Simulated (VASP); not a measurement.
# ZrSe2 in VASP: single point with PBE+D3(BJ)

Aim: the single point of ZrSe2 with PBE+D3(BJ).

Program: VASP 6.6.1. These are calculated values, not measurements. Logs are shortened: lines on timing, memory, paths and dates and some standing lists are left out, and cuts for length are marked.

### Step 1. The cell of the first run

The cell holds a slab with vacuum, 3 atoms: a = 3.701 Å, b = 3.701 Å, c = 24.260 Å, α = 90.00°, β = 90.00°, γ = 120.00°.

### Step 2. Single point, PBE+D3(BJ)

File INCAR:

```
PREC = Accurate
ENCUT = 400
EDIFF = 1E-6
ISMEAR = 0
SIGMA = 0.04
LREAL = F
LASPH = T
NELM = 120
ALGO = Normal
ISIF = 2
LWAVE = F
LCHARG = F
LDIPOL = T
IDIPOL = 3
DIPOL = 0.5 0.5 0.622
GGA = PE
IVDW = 12
NBANDS = 19
GGA_COMPAT = F
NELMDL = -8
```

File KPOINTS:

```
regular mesh
0
Gamma
  12 12 1
```

File POSCAR:

```
ZrSe2
1.0
    3.7014911118      0.0000000000      0.0000000000
   -1.8507455559      3.2055853347      0.0000000000
    0.0000000000      0.0000000000     24.2600000000
Se Zr
2 1
Direct
    0.0000000000      0.0000000000      0.5557009917
    0.3333333333      0.6666666667      0.6888719290
    0.6666666667      0.3333333333      0.6221939975
```

Potentials or basis: VASP PAW PBE potentials, release 64 (Se, Zr_sv).

Run with:

```sh
cat potpaw_PBE.64/Se/POTCAR potpaw_PBE.64/Zr_sv/POTCAR > POTCAR
mpirun -np 1 vasp_std > vasp.out
```

OUTCAR:

```text
PREC = Accurate
   ENCUT = 400
   EDIFF = 1E-6
   ISMEAR = 0
   LREAL = F
   LASPH = T
   NELM = 120
   ISIF = 2
   GGA = PE
   IVDW = 12
   NELMDL = -8
 IVDW          = 12

 ion  position               nearest neighbor table
   1  0.000  0.000  0.556-   3 2.68   3 2.68   3 2.68
   2  0.333  0.667  0.689-   3 2.68   3 2.68   3 2.68
   3  0.667  0.333  0.622-   1 2.68   1 2.68   1 2.68   2 2.68   2 2.68   2 2.68

  LATTYP: Found a hexagonal cell.
 ALAT       =     3.7014911118
 C/A-ratio  =     6.5541154273

  Lattice vectors:

 A1 = (   3.7014911118,   0.0000000000,   0.0000000000)
 A2 = (  -1.8507455559,   3.2055853347,   0.0000000000)
 A3 = (   0.0000000000,   0.0000000000,  24.2600000000)

Analysis of symmetry for initial positions (statically):
=====================================================================
 Subroutine PRICEL returns:
 Original cell was already a primitive cell.

 Routine SETGRP: Setting up the symmetry group for a
 hexagonal supercell.

 Subroutine GETGRP returns: Found  6 space group operations
 (whereof  6 operations were pure point group operations)
 out of a pool of 24 trial point group operations.

The static configuration has the point symmetry C_3v.

Analysis of symmetry for dynamics (positions and initial velocities):
=====================================================================
 Subroutine PRICEL returns:
 Original cell was already a primitive cell.

 Routine SETGRP: Setting up the symmetry group for a
 hexagonal supercell.

 Subroutine GETGRP returns: Found  6 space group operations
 (whereof  6 operations were pure point group operations)
 out of a pool of 24 trial point group operations.

The dynamic configuration has the point symmetry C_3v.

 Subroutine INISYM returns: Found  6 space group operations
 (whereof  6 operations are pure point group operations),
 and found     1 'primitive' translations

----------------------------------------------------------------------------------------

                                     Primitive cell

  volume of cell :     287.8557

  direct lattice vectors                    reciprocal lattice vectors
     3.701491112  0.000000000  0.000000000     0.270161394  0.155977754  0.000000000
    -1.850745556  3.205585335  0.000000000     0.000000000  0.311955508  0.000000000
[... 84 lines left out ...]
   NSW    =      0    number of steps for IOM
   IBRION =     -1    ionic relax: 0-MD 1-quasi-New 2-CG
   NFREE  =      0    steps in history (QN), initial steepest desc. (CG)
   ISIF   =      2    stress and relaxation
   ISYM   =      2    0-nonsym 1-usesym 2-fastsym
   POTIM  = 0.5000    time-step for ionic-motion
   TEBEG  =    0.0;   TEEND  =   0.0 temperature during run
   PSTRESS=    0.0 pullay stress
   NELECT =      24.0000    total number of electrons
   NUPDOWN=      -1.0000    fix difference up-down
   EMIN   =  10.00;   EMAX   =-10.00  energy-range for DOS
   EFERMI =   0.00;   METHOD = LEGACY
   ISMEAR =     0;   SIGMA  =   0.04  broadening in eV -4-tet -1-fermi 0-gaus
   EFERMI_NEDOS =   21; number of points for ismear=-14 and -15
   IALGO  =     38    algorithm
   IMIX   =      4    mixing-type and parameters
     AMIX     =   0.40;   BMIX     =  1.00
     AMIX_MAG =   1.60;   BMIX_MAG =  1.00
  volume/ion in A,a.u.               =      95.95       647.52
  Fermi-wavevector in a.u.,A,eV,Ry     =   0.715188  1.351510  6.959299  0.511494
  Thomas-Fermi vector in A             =   1.803284
   LORBIT       =      0    0 simple, 1 ext, 2 COOP (PROOUT), +10 PAW based schemes
   GGA     = PE    functional components
   LHFCALC =     F    Hartree Fock is set to
   AEXX    =    0.0000 exact exchange contribution
   IVDW    =    12    specifies the selected vdW correction
   LEPSILON=     F    determine dielectric tensor
   LRPA    =     F    only Hartree local field effects (RPA)
 non-spin polarized calculation
 Gauss-broadening in eV      SIGMA  =   0.04
  energy-cutoff  :      400.00
  volume of cell :      287.86
 maximum number of plane-waves:      5304
   NGX = 13   NGY = 13   NGZ = 79

 dipolmoment           0.000000      0.000000     -0.000000 electrons x Angstroem

 number of electron      23.9999996 magnetization

 dipolmoment           0.000000      0.000000      0.000707 electrons x Angstroem

 Free energy of the ion-electron system (eV)
  ---------------------------------------------------
  ext. energy  EPLUGINS =         0.00000000
  ---------------------------------------------------
  free energy    TOTEN  =       -19.54930609 eV

  energy without entropy =      -19.54930414  energy(sigma->0) =      -19.54930511

 E-fermi :  -2.6763     XC(G=0):  -2.9212

 val. band max:       -2.7725075028   @ k =   0.0000   0.0000   0.0000
 cond. band min:      -2.5769754698   @ k =   0.5000   0.0000   0.0000
 fundamental gap:      0.1955320330
 Fermi energy:        -2.6762874497

 k-point     1 :       0.0000    0.0000    0.0000
  band No.  band energies     occupation
      1     -52.2249      2.00000
      2     -30.2877      2.00000
      3     -30.1584      2.00000
      4     -30.1584      2.00000
      5     -15.9858      2.00000
      6     -15.1009      2.00000
[... 395 lines left out ...]
      6     -14.8267      2.00000
[... 11 lines left out ...]
     18       4.3605      0.00000
     19       5.0940      0.00000

------------------------ aborting loop because EDIFF is reached ----------------------------------------

 vacuum level on the upper side and lower side of the slab       (xc-potential included)        -0.005        -0.015

 Edisp (eV)   -0.84028

 E8    (eV) :    -0.4029

  FORCE on cell =-STRESS in cart. coord.  units (eV):
  Direction    XX          YY          ZZ          XY          YZ          ZX
  --------------------------------------------------------------------------------------
  -------------------------------------------------------------------------------------
  Total       0.95004     0.95004     0.08452     0.00000     0.00000     0.00000
  in kB       5.28786     5.28786     0.47040     0.00000     0.00000     0.00000
  external pressure =        3.68 kB  Pullay stress =        0.00 kB

 VOLUME and BASIS-vectors are now :
 -----------------------------------------------------------------------------
  energy-cutoff  :      400.00
  volume of cell :      287.86
      direct lattice vectors                 reciprocal lattice vectors
     3.701491112  0.000000000  0.000000000     0.270161394  0.155977754  0.000000000
    -1.850745556  3.205585335  0.000000000     0.000000000  0.311955508  0.000000000
     0.000000000  0.000000000 24.260000000     0.000000000  0.000000000  0.041220115

 POSITION                                       TOTAL-FORCE (eV/Angst)
 -----------------------------------------------------------------------------------
      0.00000      0.00000     13.48131         0.000000     -0.000000     -0.057536
     -0.00000      2.13706     16.71203         0.000000     -0.000000      0.024020
      1.85075      1.06853     15.09443        -0.000000      0.000000      0.033516
 -----------------------------------------------------------------------------------
    total drift:                               -0.000000      0.000000     -0.000122

  FREE ENERGIE OF THE ION-ELECTRON SYSTEM (eV)
  ---------------------------------------------------
  free  energy   TOTEN  =       -20.3895868441 eV

  energy  without entropy=      -20.3895848931  energy(sigma->0) =      -20.38958587

 vacuum level on the upper side and lower side of the slab         2.511         2.500
```

OSZICAR:

```text
N       E                     dE             d eps       ncg     rms          rms(c)
DAV:   1     0.137116292569E+03    0.13712E+03   -0.92762E+03   914   0.772E+02
DAV:   2    -0.479798880881E+01   -0.14191E+03   -0.13930E+03   940   0.194E+02
DAV:   3    -0.207550122513E+02   -0.15957E+02   -0.15906E+02  1331   0.550E+01
DAV:   4    -0.210619844139E+02   -0.30697E+00   -0.30596E+00  1004   0.821E+00
[... 15 lines left out ...]
DAV:  20    -0.195492714412E+02   -0.34348E-04   -0.11316E-06   769   0.405E-03    0.117E-03
DAV:  21    -0.195492958953E+02   -0.24454E-04   -0.10054E-06   781   0.259E-03    0.827E-04
DAV:  22    -0.195493028480E+02   -0.69527E-05   -0.22512E-07   759   0.132E-03    0.393E-04
DAV:  23    -0.195493053335E+02   -0.24854E-05   -0.64087E-08   699   0.677E-04    0.192E-04
DAV:  24    -0.195493060863E+02   -0.75286E-06   -0.13613E-08   661   0.327E-04
   1 F= -.20389587E+02 E0= -.20389586E+02  d E =-.195095E-05
```

stdout:

```text
POSCAR found type information on POSCAR SeZr
 POSCAR found :  2 types and       3 ions
 scaLAPACK will be used
 LDA part: xc-table for (Slater+PW92), standard interpolation
 POSCAR, INCAR and KPOINTS ok, starting setup
 FFT: planning ... GRIDC
 FFT: planning ... GRID_SOFT
 FFT: planning ... GRID
 WAVECAR not read
 entering main loop
```

It took 89 s on 1 thread of Intel Xeon Platinum 8488C (Sapphire Rapids), shared host; peak memory 0.32 GiB.

What came out:

```yaml
Free_energy: -20.3896 eV
Largest_force: 0.058 eV/Å
Band_gap_on_the_k_mesh: 0.20 eV (least direct gap 1.06 eV)
Dispersion_energy_per_atom: -0.280 eV
```

Forces on the atoms (eV/Å):
```
Se   0.000  0.000 -0.058
Se   0.000  0.000  0.024
Zr   0.000  0.000  0.034
```

Levels at points of the mesh, in eV from the valence-band top:
```
           k point  band 9  band 10  band 11  band 12  band 13  band 14  band 15  band 16
(0.00, 0.00, 0.00)   -2.52    -1.45     0.00     0.00     1.06     1.06     1.45     4.42
(0.50, 0.00, 0.00)   -2.85    -2.56    -1.72    -1.08     0.20     2.72     3.16     4.74
```
